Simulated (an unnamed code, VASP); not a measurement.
**Two plane-wave programs on SiC**

POSCAR

```
SiC
1.0
    2.1781449867     -2.1781449867      0.0000000000
    2.1781449867      0.0000000000     -2.1781449867
    9.8016524402      8.1680437002      8.1680437002
Si C
6 6
Direct
    0.9010500000     -0.0989500000      0.3958000000
    0.2760500000      0.2760500000      0.2291333333
    0.5260500000      0.5260500000      0.5624666667
    0.7760500000      0.7760500000      0.8958000000
    0.1510500000      0.1510500000      0.7291333333
    0.6510500000      0.6510500000      0.0624666667
    0.5573000000      0.5573000000      0.4374666667
   -0.0677000000     -0.0677000000      0.2708000000
    0.1823000000      0.1823000000      0.6041333333
    0.4323000000      0.4323000000      0.9374666667
   -0.1927000000     -0.1927000000      0.7708000000
    0.3073000000      0.3073000000      0.1041333333
```

File INCAR.step1:

```
ALGO     = Normal         # electronic algorithm
EDIFF    = 1E-4           # SCF threshold, eV
ENCUT    = 520            # plane-wave cutoff, eV
GGA      = PE             # functional
ISMEAR   = 0              # smearing method
LASPH    = T              # aspherical terms in the spheres
LCHARG   = F              # write CHGCAR
LREAL    = F              # projectors in reciprocal space
LWAVE    = T              # write WAVECAR
NBANDS   = 36             # bands
NELM     = 60             # most SCF steps
PREC     = Accurate       # precision mode
SIGMA    = 0.05           # smearing width, eV
```

The input INCAR.step2:

```
ALGO     = Normal         # electronic algorithm
EDIFF    = 1E-6           # SCF threshold, eV
ENCUT    = 520            # plane-wave cutoff, eV
ISIF     = 2              # what is computed and relaxed
ISMEAR   = 0              # smearing method
ISTART   = 1            
LASPH    = T              # aspherical terms in the spheres
LCHARG   = F              # write CHGCAR
LMIXTAU  = T            
LREAL    = F              # projectors in reciprocal space
LWAVE    = F              # write WAVECAR
METAGGA  = R2SCAN         # meta-GGA
NBANDS   = 36             # bands
NELM     = 60             # most SCF steps
PREC     = Accurate       # precision mode
SIGMA    = 0.05           # smearing width, eV
```

The input KPOINTS:

```
k-points
0
Gamma
  10 10 2
```

Input for the unnamed code:

```yaml
crystal:
  lattice:
    - [2.1781449867, -2.1781449867, 0.0]
    - [2.1781449867, 0.0, -2.1781449867]
    - [9.8016524402, 8.1680437002, 8.1680437002]
  atoms:
    - { symbol: Si, position: [0.90105, -0.09895, 0.3958] }
    - { symbol: Si, position: [0.27605, 0.27605, 0.2291333333] }
    - { symbol: Si, position: [0.52605, 0.52605, 0.5624666667] }
    - { symbol: Si, position: [0.77605, 0.77605, 0.8958] }
    - { symbol: Si, position: [0.15105, 0.15105, 0.7291333333] }
    - { symbol: Si, position: [0.65105, 0.65105, 0.0624666667] }
    - { symbol: C, position: [0.5573, 0.5573, 0.4374666667] }
    - { symbol: C, position: [-0.0677, -0.0677, 0.2708] }
    - { symbol: C, position: [0.1823, 0.1823, 0.6041333333] }
    - { symbol: C, position: [0.4323, 0.4323, 0.9374666667] }
    - { symbol: C, position: [-0.1927, -0.1927, 0.7708] }
    - { symbol: C, position: [0.3073, 0.3073, 0.1041333333] }
basis:
  ecutwfc: 500
kpoints:
  mp_grid: { grid: [10, 10, 2] }
hamiltonian:
  xc: r2scan
scf:
  occupations: { method: gaussian, width: 0.05 }
output:
  forces: true
  stress: true
  eigenvalues: true
```

Alike in both runs: task single point; functional r2SCAN; k mesh 10 × 10 × 2; occupations gaussian, width 0.05 eV; no spin polarisation.

|  | VASP | unnamed code |
| --- | --- | --- |
| version | VASP 6.6.1 | unnamed code |
| potentials or method | VASP PAW PBE potentials, release 64 (Si, C) | scalar-relativistic, plane waves, PAW |
| plane-wave cutoff (eV) | 520 | 500 |
| valence electrons in the cell | 48 | 48 |

|  | VASP | unnamed code | unnamed code less VASP |
| --- | --- | --- | --- |
| gap on the k mesh at the Fermi level (eV) | 0.51 | 0.50 | -0.004 |
| least direct gap on the mesh (eV) | 0.89 | 0.89 | -0.005 |
| pressure (GPa) | 0.0 | 0.2 | +0.16 |
| traceless stress, the component that is largest in VASP (GPa) | -9.72 | -9.68 | +0.033 |
| rms of the force components (eV/Å) | 0.559 | 0.558 | -0.0011 |

VASP's potentials were made for PBE, not for r2SCAN. Atom by atom the forces differ by 0.005 eV/Å (rms over components).

Run times:

- unnamed code: 17 s of wall time on 2 threads of a virtual AMD Turin (Zen 5), started by `dft run input.yaml --threads 2 --pin off --max-ram 5120MiB --backend cpu --events-out ev --progress --plain --runs-dir out`.

Each run was timed once on a host shared with other jobs, which can slow it. A run may also have computed things that aren't shown. The unnamed code was a development build.
